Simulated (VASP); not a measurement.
Here is a VASP 6.6.1 calculation.

Contents of INCAR:

```
  PREC = Accurate
  ENCUT = 520
  EDIFF = 1E-6
  ISMEAR = 0
  SIGMA = 0.1
  LREAL = False
  LASPH = True
  NELM = 60
  ALGO = Normal
  ISIF = 2
  LWAVE = False
  LCHARG = True
  GGA = PE
  LELF = True
  LVHAR = True
  NBANDS = 30
```

KPOINTS

```
regular mesh
0
Gamma
  10 10 10
```

File POSCAR:

```
Sc3Cr
1.0
    0.0000000000      3.4122070389      3.4122070389
    3.4122070389      0.0000000000      3.4122070389
    3.4122070389      3.4122070389      0.0000000000
Sc Cr
3 1
Direct
    0.2500000000      0.2500000000      0.2500000000
    0.7500000000      0.7500000000      0.7500000000
    0.5000000000      0.5000000000      0.5000000000
    0.0000000000      0.0000000000      0.0000000000
```

Potentials or basis: VASP PAW PBE potentials, release 64 (Sc_sv, Cr_pv).

Launch:

```console
$ cat potpaw_PBE.64/Sc_sv/POTCAR potpaw_PBE.64/Cr_pv/POTCAR > POTCAR
$ mpirun -np 1 vasp_std > vasp.out
```

Task: What does it give for the pressure?

Result: 0.0 GPa.

Task: What does it give for the band gap on the k mesh?

Result: Zero (an odd number of electrons rules out a gap without spin polarisation).

Caveat: the run has no spin polarisation. Spin polarisation is off, so any magnetic state and its effect on volume and gap are missing.

The PBE single point behind this (4 atoms in its input) took 3.2 min of wall time on one MPI rank of Intel Xeon 8259CL. The host was shared with other jobs, which can slow a run.
